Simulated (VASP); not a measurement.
# AcAs (F-43m) in VASP: further runs, part 2 of 2

VASP 6.6.1.

### Step 4. Single point, PBEsol (49.31 Å³/atom)

This run uses another cell than the first one, of 49.31 Å³/atom.

File INCAR:

```
PREC     = Accurate       # precision mode
ENCUT    = 500            # plane-wave cutoff, eV
EDIFF    = 1E-6           # SCF threshold, eV
ISMEAR   = 0              # smearing method
SIGMA    = 0.05           # smearing width, eV
LREAL    = F              # projectors in reciprocal space
LASPH    = T              # aspherical terms in the spheres
NELM     = 200            # most SCF steps
ALGO     = Normal         # electronic algorithm
ISIF     = 2              # what is computed and relaxed
LWAVE    = F              # write WAVECAR
LCHARG   = T              # write CHGCAR
GGA      = PS             # functional
LELF     = T              # ELF
LVHAR    = T            
NBANDS   = 15             # bands
GGA_COMPAT= F            
LMAXMIX  = 6              # l up to which the mixer works
```

File KPOINTS:

```
Automatic mesh
0
Gamma
  4 4 4
```

File POSCAR:

```
AcAs
1.0
    0.0000000000      3.6669771007      3.6669771007
    3.6669771007      0.0000000000      3.6669771007
    3.6669771007      3.6669771007      0.0000000000
Ac As
1 1
Direct
    0.0000000000      0.0000000000      0.0000000000
    0.2500000000      0.2500000000      0.2500000000
```

Potentials or basis: VASP PAW PBE potentials, release 64 (Ac, As).

Command:

```
$ cat potpaw_PBE.64/Ac/POTCAR potpaw_PBE.64/As/POTCAR > POTCAR
$ mpirun -np 1 vasp_std > vasp.out
```

OUTCAR:

```text
PREC = Accurate
   ENCUT = 500
   EDIFF = 1E-6
   ISMEAR = 0
   LREAL = F
   LASPH = T
   NELM = 200
   ISIF = 2
   GGA = PS

 ion  position               nearest neighbor table
   1  0.000  0.000  0.000-   2 3.18   2 3.18   2 3.18   2 3.18
   2  0.250  0.250  0.250-   1 3.18   1 3.18   1 3.18   1 3.18

  LATTYP: Found a face centered cubic cell.
 ALAT       =     7.3339542014

  Lattice vectors:

 A1 = (   0.0000000000,   3.6669771007,   3.6669771007)
 A2 = (   3.6669771007,   0.0000000000,   3.6669771007)
 A3 = (   3.6669771007,   3.6669771007,   0.0000000000)

Analysis of symmetry for initial positions (statically):
=====================================================================
 Subroutine PRICEL returns:
 Original cell was already a primitive cell.

 Routine SETGRP: Setting up the symmetry group for a
 face centered cubic supercell.

 Subroutine GETGRP returns: Found 24 space group operations
 (whereof 24 operations were pure point group operations)
 out of a pool of 48 trial point group operations.

The static configuration has the point symmetry T_d .

Analysis of symmetry for dynamics (positions and initial velocities):
=====================================================================
 Subroutine PRICEL returns:
 Original cell was already a primitive cell.

 Routine SETGRP: Setting up the symmetry group for a
 face centered cubic supercell.

 Subroutine GETGRP returns: Found 24 space group operations
 (whereof 24 operations were pure point group operations)
 out of a pool of 48 trial point group operations.

The dynamic configuration has the point symmetry T_d .

 Subroutine INISYM returns: Found 24 space group operations
 (whereof 24 operations are pure point group operations),
 and found     1 'primitive' translations

----------------------------------------------------------------------------------------

                                     Primitive cell

  volume of cell :      98.6176

  direct lattice vectors                    reciprocal lattice vectors
     0.000000000  3.666977101  3.666977101    -0.136352092  0.136352092  0.136352092
     3.666977101  0.000000000  3.666977101     0.136352092 -0.136352092  0.136352092
[... 103 lines left out ...]
 maximum number of plane-waves:      2525
 NGX is ok and might be reduce to    40
   NGX = 19   NGY = 19   NGZ = 19

 number of electron      15.9999999 magnetization

 Free energy of the ion-electron system (eV)
  ---------------------------------------------------
  ext. energy  EPLUGINS =         0.00000000
  ---------------------------------------------------
  free energy    TOTEN  =       -11.22968667 eV

  energy without entropy =      -11.22968667  energy(sigma->0) =      -11.22968667

 E-fermi :   2.0052     XC(G=0):  -7.7404

 val. band max:        1.7646428380   @ k =  -0.2500   0.5000   0.2500
 cond. band min:       2.6649787865   @ k =   0.0000   0.0000   0.0000
 fundamental gap:      0.9003359485
 Fermi energy:         2.0051530089

 k-point     1 :       0.0000    0.0000    0.0000
  band No.  band energies     occupation
      1     -33.2722      2.00000
      2     -12.8933      2.00000
      3     -12.8933      2.00000
      4     -12.8933      2.00000
      5      -7.0831      2.00000
      6       0.8575      2.00000
      7       0.8575      2.00000
      8       0.8575      2.00000
      9       2.6650      0.00000
     10       4.7831      0.00000
     11       4.7831      0.00000
     12       6.2795      0.00000
     13       6.2795      0.00000
     14       6.2795      0.00000
[... 113 lines left out ...]
      2     -13.0692      2.00000
      3     -12.9724      2.00000
      4     -12.9467      2.00000
      5      -6.5266      2.00000
      6       0.5985      2.00000
      7       0.8896      2.00000
      8       1.7646      2.00000
      9       3.2252      0.00000
     10       4.5027      0.00000
     11       5.4456      0.00000
     12       5.7921      0.00000
     13       6.9598      0.00000
     14       7.1363      0.00000
     15       7.1398      0.00000

------------------------ aborting loop because EDIFF is reached ----------------------------------------

  FORCE on cell =-STRESS in cart. coord.  units (eV):
  Direction    XX          YY          ZZ          XY          YZ          ZX
  --------------------------------------------------------------------------------------
  -------------------------------------------------------------------------------------
  Total       -2.8994174     -2.8994174     -2.8994174      0.0000000      0.0000000      0.0000000
  in kB      -47.1049703    -47.1049703    -47.1049703      0.0000000      0.0000000      0.0000000
  external PRESSURE =     -47.1049703 kB  Pullay stress =       0.0000000 kB

 VOLUME and BASIS-vectors are now :
 -----------------------------------------------------------------------------
  energy-cutoff  :      500.00
  volume of cell :       98.62
      direct lattice vectors                 reciprocal lattice vectors
     0.000000000  3.666977101  3.666977101    -0.136352092  0.136352092  0.136352092
     3.666977101  0.000000000  3.666977101     0.136352092 -0.136352092  0.136352092
     3.666977101  3.666977101  0.000000000     0.136352092  0.136352092 -0.136352092

 POSITION                                       TOTAL-FORCE (eV/Angst)
 -----------------------------------------------------------------------------------
      0.00000      0.00000      0.00000        -0.000000     -0.000000     -0.000000
      1.83349      1.83349      1.83349         0.000000      0.000000      0.000000
 -----------------------------------------------------------------------------------
    total drift:                               -0.000000     -0.000000     -0.000000

  FREE ENERGIE OF THE ION-ELECTRON SYSTEM (eV)
  ---------------------------------------------------
  free  energy   TOTEN  =       -11.2296866666 eV

  energy  without entropy=      -11.2296866666  energy(sigma->0) =      -11.22968667
```

stdout:

```text
POSCAR found type information on POSCAR AcAs
 POSCAR found :  2 types and       2 ions
 scaLAPACK will be used
 -----------------------------------------------------------------------------
|                                                                             |
|                                                                             |
|     You enforced a specific xc type in the INCAR file but a different       |
|     I HOPE YOU KNOW WHAT YOU ARE DOING!                                     |
|                                                                             |
 -----------------------------------------------------------------------------

 LDA part: xc-table for (Slater+PW92), standard interpolation
 POSCAR, INCAR and KPOINTS ok, starting setup
 FFT: planning ... GRIDC
 FFT: planning ... GRID_SOFT
 FFT: planning ... GRID
 WAVECAR not read
 entering main loop
```

It took 11 s on 1 thread of Intel Xeon 6975P-C (Granite Rapids), shared host; peak memory 0.24 GiB.

What came out:

* Free energy: -11.2297 eV
* Pressure: -4.7 GPa
* Band gap on the k mesh: 0.90 eV (least direct gap 1.46 eV)

Caveat: the cell stands under tension; the PAW data sets were made with another functional, which shifts forces and pressure a little; spin-orbit coupling is left out, which moves the levels of the heavy elements. A k mesh can miss the band edges.

### Step 5. Summary

```csv
cell,gap on the mesh (eV),pressure (GPa)
"a = 4.927 Å, angles 60.0°, 2 atoms",1.00,-0.1
"a = 5.012 Å, angles 60.0°, 2 atoms",0.98,-2.0
"a = 5.186 Å, angles 60.0°, 2 atoms",0.90,-4.7
```

Alike in all rows: task single point; level PBEsol; potentials or basis VASP PAW PBE potentials, release 64 (Ac, As); no spin polarisation; k mesh 4 × 4 × 4; cutoff (eV) 500; smearing gaussian 0.05 eV.

Caveats: the PAW data sets were made with another functional, which shifts forces and pressure a little; spin-orbit coupling is left out, which moves the levels of the heavy elements; the cell stands under tension (at least some runs).

Absolute energies hang on the potentials; compare differences alone.
